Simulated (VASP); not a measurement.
Te2Mo: single point with PBE+D3(BJ)

Te2Mo, a slab with vacuum:

```
Mo Te
1.0
     3.71500    0.00000    0.00000
    -1.85750    3.21728    0.00000
     0.00000    0.00000   32.00000
Mo Te
1 2
Direct
  0.00000 0.00000 0.50000
  0.33333 0.66667 0.55677
  0.33333 0.66667 0.44323
```

```json
{
  "Program": "VASP 6.6.1",
  "Task": "single point",
  "Functional": "PBE",
  "Dispersion": "D3(BJ)",
  "Potentials or basis": "VASP PAW PBE potentials, release 64 (Mo_sv, Te)",
  "Cutoff": "400 eV",
  "k mesh": "9 × 9 × 1",
  "Occupations": "gaussian, width 0.02 eV",
  "Spin": "no spin polarisation"
}
```

```
Largest force              : 0.862 eV/Å
Band gap on the k mesh     : 0.83 eV
Dispersion energy per atom : -0.356 eV
```

Forces in eV/Å, atoms in the order of the input:
```
Mo   0.000  0.000  0.000
Te   0.000  0.000 -0.862
Te   0.000  0.000  0.862
```

Levels at points of the mesh, in eV from the valence-band top:
```tsv
k point	band 9	band 10	band 11	band 12	band 13	band 14	band 15	band 16	band 17	band 18
(0.00, 0.00, 0.00)	-1.63	-1.33	-0.92	-0.92	-0.17	2.59	2.59	2.82	2.82	4.18
```

Run time: 2.2 min on 1 thread of Intel Xeon 8481C, on a shared host, peak memory 0.36 GiB.

Caveat: spin-orbit coupling is left out, which moves the levels of the heavy elements.
